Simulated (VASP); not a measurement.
# EuOs (Pm-3m) in VASP: further runs

Runs on EuOs. Level: PBE. Tasks: single point.

Everything below comes from runs of VASP 6.6.1. Logs are shortened: lines on timing, memory, paths and dates and some standing lists are left out, and cuts for length are marked.

## (1) The cell of the first run

It takes space group Pm-3m (No. 221, cubic). Conventional cell: a = 3.502 Å, b = 3.502 Å, c = 3.502 Å, α = 90.00°, β = 90.00°, γ = 90.00°. Eu (site symmetry m-3m) has 8 Os at 3.03 Å and 6 Eu at 3.50 Å within 4.0 Å. Os (site symmetry m-3m) has 8 Eu at 3.03 Å and 6 Os at 3.50 Å within 4.0 Å.

## (2) Single point, PBE, collinear spin, ferromagnetic start (volume scaled by 1.040)

INCAR

```
SYSTEM = EuOs
  ALGO = Normal
  EDIFF = 1E-6
  ENCUT = 520
  GGA = PE
  ISIF = 2
  ISMEAR = 0
  ISPIN = 2
  LASPH = .TRUE.
  LCHARG = .TRUE.
  LELF = .TRUE.
  LMAXMIX = 6
  LORBIT = 11
  LREAL = .FALSE.
  LVHAR = .TRUE.
  LWAVE = .FALSE.
  MAGMOM = 7.02 0
  NBANDS = 24
  NELM = 150
  PREC = Accurate
  SIGMA = 0.05
```

KPOINTS

```
k-points
0
G
  10 10 10
  0 0 0
```

POSCAR

```
EuOs
1.0
    3.5015741996      0.0000000000      0.0000000000
    0.0000000000      3.5015741996      0.0000000000
    0.0000000000      0.0000000000      3.5015741996
Eu Os
1 1
Direct
    0.0000000000      0.0000000000      0.0000000000
    0.5000000000      0.5000000000      0.5000000000
```

Potentials or basis: VASP PAW PBE potentials, release 64 (Eu, Os).

The run is started by

```sh
$ cat potpaw_PBE.64/Eu/POTCAR potpaw_PBE.64/Os/POTCAR > POTCAR
$ mpirun -np 1 vasp_std > vasp.out
```

OUTCAR:

```text
SYSTEM = EuOs
   EDIFF = 1E-6
   ENCUT = 520
   GGA = PE
   ISIF = 2
   ISMEAR = 0
   ISPIN = 2
   LASPH = .TRUE.
   LORBIT = 11
   LREAL = .FALSE.
   NELM = 150
   PREC = Accurate

 ion  position               nearest neighbor table
   1  0.000  0.000  0.000-   2 3.03   2 3.03   2 3.03   2 3.03   2 3.03   2 3.03   2 3.03   2 3.03

   2  0.500  0.500  0.500-   1 3.03   1 3.03   1 3.03   1 3.03   1 3.03   1 3.03   1 3.03   1 3.03

  LATTYP: Found a simple cubic cell.
 ALAT       =     3.5015741996

  Lattice vectors:

 A1 = (   3.5015741996,   0.0000000000,   0.0000000000)
 A2 = (   0.0000000000,   3.5015741996,   0.0000000000)
 A3 = (   0.0000000000,   0.0000000000,   3.5015741996)

Analysis of symmetry for initial positions (statically):
=====================================================================
 Subroutine PRICEL returns:
 Original cell was already a primitive cell.

 Routine SETGRP: Setting up the symmetry group for a
 simple cubic supercell.

 Subroutine GETGRP returns: Found 48 space group operations
 (whereof 48 operations were pure point group operations)
 out of a pool of 48 trial point group operations.

The static configuration has the point symmetry O_h .

Analysis of symmetry for dynamics (positions and initial velocities):
=====================================================================
 Subroutine PRICEL returns:
 Original cell was already a primitive cell.

 Routine SETGRP: Setting up the symmetry group for a
 simple cubic supercell.

 Subroutine GETGRP returns: Found 48 space group operations
 (whereof 48 operations were pure point group operations)
 out of a pool of 48 trial point group operations.

The dynamic configuration has the point symmetry O_h .

Analysis of structural, dynamic, and magnetic symmetry:
=====================================================================
 Subroutine PRICEL returns:
 Original cell was already a primitive cell.

 Routine SETGRP: Setting up the symmetry group for a
 simple cubic supercell.

 Subroutine GETGRP returns: Found 48 space group operations
 (whereof 48 operations were pure point group operations)
 out of a pool of 48 trial point group operations.

The overall configuration has the point symmetry O_h .

 Subroutine INISYM returns: Found 48 space group operations
 (whereof 48 operations are pure point group operations),
[... 116 lines left out ...]
     AMIX_MAG =   1.60;   BMIX_MAG =  1.00
  volume/ion in A,a.u.               =      21.47       144.86
  Fermi-wavevector in a.u.,A,eV,Ry     =   1.367072  2.583392 25.427749  1.868887
  Thomas-Fermi vector in A             =   2.493157
   LORBIT       =     11    0 simple, 1 ext, 2 COOP (PROOUT), +10 PAW based schemes
   GGA     = PE    functional components
   LHFCALC =     F    Hartree Fock is set to
   AEXX    =    0.0000 exact exchange contribution
   IVDW    =     0    specifies the selected vdW correction
   LEPSILON=     F    determine dielectric tensor
   LRPA    =     F    only Hartree local field effects (RPA)
 spin polarized calculation
 Gauss-broadening in eV      SIGMA  =   0.05
  energy-cutoff  :      520.00
  volume of cell :       42.93
 maximum number of plane-waves:      1189
 NGX is ok and might be reduce to    28
   NGX = 13   NGY = 13   NGZ = 13

 number of electron      24.9999995 magnetization       5.7226651

 Free energy of the ion-electron system (eV)
  ---------------------------------------------------
  ext. energy  EPLUGINS =         0.00000000
  ---------------------------------------------------
  free energy    TOTEN  =       -21.60666791 eV

  energy without entropy =      -21.60028411  energy(sigma->0) =      -21.60347601

 E-fermi :   4.3899     XC(G=0): -11.7939

 val. band max:        4.3821604094   @ k =   0.5000   0.4000   0.2000
 cond. band min:       4.3900572544   @ k =   0.5000   0.2000   0.0000
 fundamental gap:      0.0078968450
 Fermi energy:         4.3898920492

 spin component 1

 k-point     1 :       0.0000    0.0000    0.0000
  band No.  band energies     occupation
      1     -36.3897      1.00000
      2     -14.7511      1.00000
      3     -14.7511      1.00000
      4     -14.7511      1.00000
      5      -1.4719      1.00000
      6       1.3155      1.00000
[... 637 lines left out ...]
     23      12.5461      0.00000
     24      16.5018      0.00000

 [... further k-points ...]

 spin component 2

 k-point     1 :       0.0000    0.0000    0.0000
  band No.  band energies     occupation
      1     -33.5034      1.00000
      2     -12.6408      1.00000
      3     -12.6408      1.00000
      4     -12.6408      1.00000
      5      -1.3190      1.00000
      6       1.1817      1.00000
[... 637 lines left out ...]
     23      13.4662      0.00000
     24      17.0720      0.00000

 [... further k-points ...]

------------------------ aborting loop because EDIFF is reached ----------------------------------------

  FORCE on cell =-STRESS in cart. coord.  units (eV):
  Direction    XX          YY          ZZ          XY          YZ          ZX
  --------------------------------------------------------------------------------------
  -------------------------------------------------------------------------------------
  Total       -0.9473084     -0.9473084     -0.9473084      0.0000000     -0.0000000      0.0000000
  in kB      -35.3518352    -35.3518352    -35.3518352      0.0000000     -0.0000000      0.0000000
  external PRESSURE =     -35.3518352 kB  Pullay stress =       0.0000000 kB

 VOLUME and BASIS-vectors are now :
 -----------------------------------------------------------------------------
  energy-cutoff  :      520.00
  volume of cell :       42.93
      direct lattice vectors                 reciprocal lattice vectors
     3.501574200  0.000000000  0.000000000     0.285585837  0.000000000  0.000000000
     0.000000000  3.501574200  0.000000000     0.000000000  0.285585837  0.000000000
     0.000000000  0.000000000  3.501574200     0.000000000  0.000000000  0.285585837

 POSITION                                       TOTAL-FORCE (eV/Angst)
 -----------------------------------------------------------------------------------
      0.00000      0.00000      0.00000         0.000000      0.000000      0.000000
      1.75079      1.75079      1.75079         0.000000      0.000000      0.000000
 -----------------------------------------------------------------------------------
    total drift:                               -0.000000      0.000000      0.000000

  FREE ENERGIE OF THE ION-ELECTRON SYSTEM (eV)
  ---------------------------------------------------
  free  energy   TOTEN  =       -21.6066679058 eV

  energy  without entropy=      -21.6002841107  energy(sigma->0) =      -21.60347601

 total charge

# of ion       s       p       d       f       tot
--------------------------------------------------
    1        2.080   5.714   0.628   6.356  14.778
    2        0.656   0.240   6.044   0.000   6.941
--------------------------------------------------
tot          2.736   5.955   6.672   6.356  21.719

 magnetization (x)

# of ion       s       p       d       f       tot
--------------------------------------------------
    1        0.000  -0.102   0.125   6.252   6.274
    2       -0.032   0.012  -0.798   0.000  -0.817
--------------------------------------------------
tot         -0.032  -0.090  -0.673   6.252   5.457
```

OSZICAR:

```text
N       E                     dE             d eps       ncg     rms          rms(c)
DAV:   1     0.135282214153E+03    0.13528E+03   -0.91713E+03  7592   0.464E+03
DAV:   2    -0.211852904496E+00   -0.13549E+03   -0.11627E+03  7464   0.412E+02
[... 12 lines left out ...]
DAV:  15    -0.216073998921E+02   -0.52365E-03   -0.68701E-03  8056   0.220E+00    0.837E-01
DAV:  16    -0.216066979396E+02    0.70195E-03   -0.32576E-03  8512   0.156E+00    0.245E-01
DAV:  17    -0.216066872821E+02    0.10657E-04   -0.16579E-04  9976   0.147E-01    0.274E-01
DAV:  18    -0.216066604286E+02    0.26854E-04   -0.80058E-05  8888   0.244E-01    0.511E-02
DAV:  19    -0.216066657492E+02   -0.53206E-05   -0.10226E-05  9520   0.314E-02    0.292E-02
DAV:  20    -0.216066674152E+02   -0.16661E-05   -0.85965E-07  5064   0.128E-02    0.209E-02
DAV:  21    -0.216066679058E+02   -0.49058E-06   -0.82223E-07  4464   0.148E-02
   1 F= -.21606668E+02 E0= -.21603476E+02  d E =-.638380E-02  mag=     5.7221
```

stdout:

```text
POSCAR found type information on POSCAR EuOs
 POSCAR found :  2 types and       2 ions
 scaLAPACK will be used
 LDA part: xc-table for (Slater+PW92), standard interpolation
 POSCAR, INCAR and KPOINTS ok, starting setup
 FFT: planning ... GRIDC
 FFT: planning ... GRID_SOFT
 FFT: planning ... GRID
 WAVECAR not read
 entering main loop
```

Wall time 6.3 min (1 thread of Oxide Virtual Turin-like, shared host); peak memory 0.22 GiB.

What came out:

- Free energy: -21.6067 eV
- Pressure: -3.5 GPa
- Net moment: 5.72 μB per cell
- Site moments: Eu +6.27; Os -0.82 μB
- Valence electrons inside the program's atomic spheres: Eu 14.78; Os 6.94

Caveat: spin-orbit coupling is left out, which moves the levels of the heavy elements; without U or exact exchange the f levels are misplaced, which can close gaps and shift moments and volumes. The state reached can hang on the start; a lower one may exist.

## (3) Single point, PBE, collinear spin, ferromagnetic start (volume scaled by 1.070)

INCAR

```
  PREC = Accurate
  ENCUT = 520
  EDIFF = 1E-6
  ISMEAR = 0
  SIGMA = 0.05
  LREAL = F
  LASPH = T
  NELM = 150
  ALGO = Normal
  ISIF = 2
  LWAVE = F
  LCHARG = F
  ISPIN = 2
  MAGMOM = 7.04 0
  LORBIT = 11
  LMAXMIX = 6
  GGA = PE
  NBANDS = 24
```

KPOINTS

```
regular mesh
0
Gamma
  10 10 10
```

POSCAR

```
EuOs
1.0
    3.5349245325      0.0000000000      0.0000000000
    0.0000000000      3.5349245325      0.0000000000
    0.0000000000      0.0000000000      3.5349245325
Eu Os
1 1
Direct
    0.0000000000      0.0000000000      0.0000000000
    0.5000000000      0.5000000000      0.5000000000
```

Potentials or basis: VASP PAW PBE potentials, release 64 (Eu, Os).

The run is started by

```sh
$ cat potpaw_PBE.64/Eu/POTCAR potpaw_PBE.64/Os/POTCAR > POTCAR
$ mpirun -np 1 vasp_std > vasp.out
```

OUTCAR:

```text
PREC = Accurate
   ENCUT = 520
   EDIFF = 1E-6
   ISMEAR = 0
   LREAL = F
   LASPH = T
   NELM = 150
   ISIF = 2
   ISPIN = 2
   LORBIT = 11
   GGA = PE

 ion  position               nearest neighbor table
   1  0.000  0.000  0.000-   2 3.06   2 3.06   2 3.06   2 3.06   2 3.06   2 3.06   2 3.06   2 3.06

   2  0.500  0.500  0.500-   1 3.06   1 3.06   1 3.06   1 3.06   1 3.06   1 3.06   1 3.06   1 3.06

  LATTYP: Found a simple cubic cell.
 ALAT       =     3.5349245325

  Lattice vectors:

[... 1513 lines left out ...]

 VOLUME and BASIS-vectors are now :
 -----------------------------------------------------------------------------
  energy-cutoff  :      520.00
  volume of cell :       44.17
      direct lattice vectors                 reciprocal lattice vectors
     3.534924532  0.000000000  0.000000000     0.282891471  0.000000000  0.000000000
     0.000000000  3.534924532  0.000000000     0.000000000  0.282891471  0.000000000
     0.000000000  0.000000000  3.534924532     0.000000000  0.000000000  0.282891471

 POSITION                                       TOTAL-FORCE (eV/Angst)
 -----------------------------------------------------------------------------------
      0.00000      0.00000      0.00000         0.000000      0.000000      0.000000
      1.76746      1.76746      1.76746         0.000000      0.000000      0.000000
 -----------------------------------------------------------------------------------
    total drift:                                0.000000      0.000000      0.000000

  FREE ENERGIE OF THE ION-ELECTRON SYSTEM (eV)
  ---------------------------------------------------
  free  energy   TOTEN  =       -21.5714004819 eV

  energy  without entropy=      -21.5653095322  energy(sigma->0) =      -21.56835501

 total charge

# of ion       s       p       d       f       tot
--------------------------------------------------
    1        2.077   5.713   0.597   6.364  14.752
    2        0.649   0.229   6.024   0.000   6.902
--------------------------------------------------
tot          2.727   5.942   6.621   6.364  21.654

 magnetization (x)

# of ion       s       p       d       f       tot
--------------------------------------------------
    1       -0.000  -0.103   0.122   6.268   6.287
    2       -0.033   0.012  -0.840   0.000  -0.861
--------------------------------------------------
tot         -0.033  -0.091  -0.717   6.268   5.426
```

OSZICAR:

```text
N       E                     dE             d eps       ncg     rms          rms(c)
DAV:   1     0.135247289521E+03    0.13525E+03   -0.91762E+03  7648   0.463E+03
DAV:   2     0.294735578123E+00   -0.13495E+03   -0.11542E+03  7400   0.418E+02
DAV:   3    -0.173476237336E+02   -0.17642E+02   -0.16658E+02  7720   0.104E+02
DAV:   4    -0.198271421388E+02   -0.24795E+01   -0.24025E+01 10176   0.257E+01
DAV:   5    -0.199529591355E+02   -0.12582E+00   -0.11963E+00  8584   0.728E+00    0.454E+01
DAV:   6    -0.221798045211E+02   -0.22268E+01   -0.12046E+01  7456   0.774E+01    0.468E+01
DAV:   7    -0.222323398605E+02   -0.52535E-01   -0.46561E+00  7352   0.818E+01    0.312E+01
DAV:   8    -0.229027624097E+02   -0.67042E+00   -0.17032E+01  6920   0.715E+01    0.219E+01
DAV:   9    -0.215465530366E+02    0.13562E+01   -0.22048E+00  6640   0.697E+01    0.110E+01
DAV:  10    -0.216299501704E+02   -0.83397E-01   -0.32340E-01  9576   0.692E+00    0.159E+01
DAV:  11    -0.215793807078E+02    0.50569E-01   -0.65979E-02  8856   0.608E+00    0.108E+01
DAV:  12    -0.215814398684E+02   -0.20592E-02   -0.59883E-03  9144   0.112E+00    0.353E+00
DAV:  13    -0.215713567556E+02    0.10083E-01   -0.41630E-02  7752   0.513E+00    0.188E+00
DAV:  14    -0.215720155500E+02   -0.65879E-03   -0.25362E-03  9320   0.752E-01    0.162E+00
DAV:  15    -0.215714151845E+02    0.60037E-03   -0.29763E-03  7544   0.152E+00    0.574E-01
DAV:  16    -0.215714109347E+02    0.42498E-05   -0.12861E-04  9560   0.174E-01    0.164E-01
DAV:  17    -0.215713997595E+02    0.11175E-04   -0.44910E-05  8040   0.183E-01    0.779E-02
DAV:  18    -0.215714004819E+02   -0.72242E-06   -0.72979E-06  8976   0.297E-02
   1 F= -.21571400E+02 E0= -.21568355E+02  d E =-.609095E-02  mag=     5.6954
```

It took 4.9 min on 1 thread of Oxide Virtual Turin-like, shared host; peak memory 0.23 GiB.

Results:

```yaml
Free_energy: -21.5714 eV
Pressure: -5.8 GPa
Net_moment: 5.70 μB per cell
Site_moments: Eu +6.29; Os -0.86 μB
Valence_electrons_inside_the_program's_atomic_spheres: Eu 14.75; Os 6.90
```

Levels at points of the mesh, in eV from the Fermi level:
Spin up:
| k point | band 12 | band 13 | band 14 | band 15 | band 16 | band 17 | band 18 | band 19 |
| --- | --- | --- | --- | --- | --- | --- | --- | --- |
| (0.00, 0.00, 0.00) | -0.49 | -0.49 | -0.43 | -0.17 | -0.17 | -0.17 | 3.69 | 3.69 |
| (0.50, 0.00, 0.00) | -0.41 | -0.41 | -0.06 | 0.35 | 0.35 | 0.84 | 1.21 | 1.63 |
| (0.50, 0.50, 0.00) | -0.50 | -0.50 | -0.41 | -0.38 | 1.16 | 1.28 | 2.77 | 2.77 |
| (0.50, 0.50, 0.50) | -0.43 | -0.43 | -0.43 | -0.38 | -0.38 | -0.38 | 1.22 | 1.22 |
Spin down:
```
           k point  band 6  band 7  band 8  band 9  band 10  band 11  band 12  band 13  band 14  band 15
(0.00, 0.00, 0.00)   -3.07   -3.07   -0.61   -0.61    -0.61     4.01     4.01     4.01     4.02     4.02
(0.50, 0.00, 0.00)   -2.26   -1.29   -0.79   -0.79    -0.38     0.90     2.04     3.73     3.73     4.14
(0.50, 0.50, 0.00)   -2.79   -1.69   -1.69    0.58     0.88     2.64     2.64     3.95     4.01     4.01
(0.50, 0.50, 0.50)   -1.18   -1.18   -0.05   -0.05    -0.05     0.64     0.64     1.91     4.10     4.10
```

Caveat: spin-orbit coupling is left out, which moves the levels of the heavy elements; without U or exact exchange the f levels are misplaced, which can close gaps and shift moments and volumes. The state reached can hang on the start; a lower one may exist.
